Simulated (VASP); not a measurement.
Write the native input for VASP 6.6.1 that does the following.

- Task: single point
- Functional: PBE
- Dispersion: D3(BJ)
- Potentials or basis: VASP PAW PBE potentials, release 64 (H, Si, O)
- Cutoff: 520 eV
- k mesh: 1 × 1 × 1
- Occupations: fermi-dirac, width 0.05 eV
- Spin: no spin polarisation
- Dipole correction: no
- Further INCAR settings: LREAL = Auto; ALGO = Normal; EDIFF = 1e-07; NBANDS = 69

The structure of Si20H10O lies in POSCAR:

```
Si20H10O
1.0
    7.6791800000      0.0000000000      0.0000000000
    0.0000000000      7.6791800000      0.0000000000
    0.0000000000      0.0000000000     21.2555000000
H Si O
10 20 1
Direct
    0.4093926695      0.0000000000      0.0470466468
    0.0906086327      0.0000000000      0.0470466468
    0.9093939718      0.0000000000      0.0470466468
    0.5906099349      0.0000000000      0.0470466468
    0.4093926695      0.5000013022      0.0470466468
    0.0906086327      0.5000013022      0.0470466468
    0.9093939718      0.5000013022      0.0470466468
    0.5906099349      0.5000013022      0.0470466468
    0.6517362531      0.2645985639      0.4444873092
    0.5059133918      0.2672160309      0.3913151890
    0.2500006511      0.0000000000      0.0877655195
    0.7500019533      0.0000000000      0.0877655195
    0.2500006511      0.5000013022      0.0877655195
    0.7500019533      0.5000013022      0.0877655195
    0.2488677176      0.2514070513      0.1507656842
    0.7478011975      0.2490239843      0.1502999224
    0.2511856735      0.7505098201      0.1544588459
    0.7497805755      0.7516167091      0.1551833643
   -0.0064069341      0.2493365177      0.2108677754
    0.5001966356      0.2499225178      0.2098327492
    0.0008073779      0.7633757771      0.2210863071
    0.5005091689      0.7641961772      0.2216414575
    0.0073836009      0.0082691121      0.2796546776
    0.5030354804      0.0121757792      0.2804074240
    0.0101573345      0.4993111244      0.2757451013
    0.4962639240      0.4945449905      0.2746300957
    0.2522665180      0.0933953886      0.3238738209
    0.7601592878      0.0757763199      0.3181341300
    0.2510684735      0.3831138220      0.3213568253
    0.7564349319      0.3855880446      0.3143327609
    0.6338827844      0.2788188322      0.3986356472
```

One way to write it, as run:

INCAR

```
PREC = Accurate ; ENCUT = 520
EDIFF = 1E-7 ; ISMEAR = -1
SIGMA = 0.05 ; LREAL = Auto
LASPH = T ; NELM = 80
ALGO = Normal ; ISIF = 2
LWAVE = F ; LCHARG = F
GGA = PE ; IVDW = 12
NBANDS = 69
```

KPOINTS

```
Automatic mesh
0
Gamma
  1 1 1
```

Potentials or basis: VASP PAW PBE potentials, release 64 (H, Si, O).

Run with:

```bash
$ cat potpaw_PBE.64/H/POTCAR potpaw_PBE.64/Si/POTCAR potpaw_PBE.64/O/POTCAR > POTCAR
$ mpirun -np 1 vasp_gam > vasp.out
```

Results of the run:

```yaml
Largest_force: 1.929 eV/Å
Band_gap_on_the_k_mesh: 0.21 eV
Dispersion_energy_per_atom: -0.171 eV
```

Caveat: the k points lie up to 0.82 Å⁻¹ apart.

Wall time 4.8 min on 1 thread of Intel(R) Xeon(R) Platinum 8488C (Sapphire Rapids), with other jobs on the host, peak memory 1 GiB.
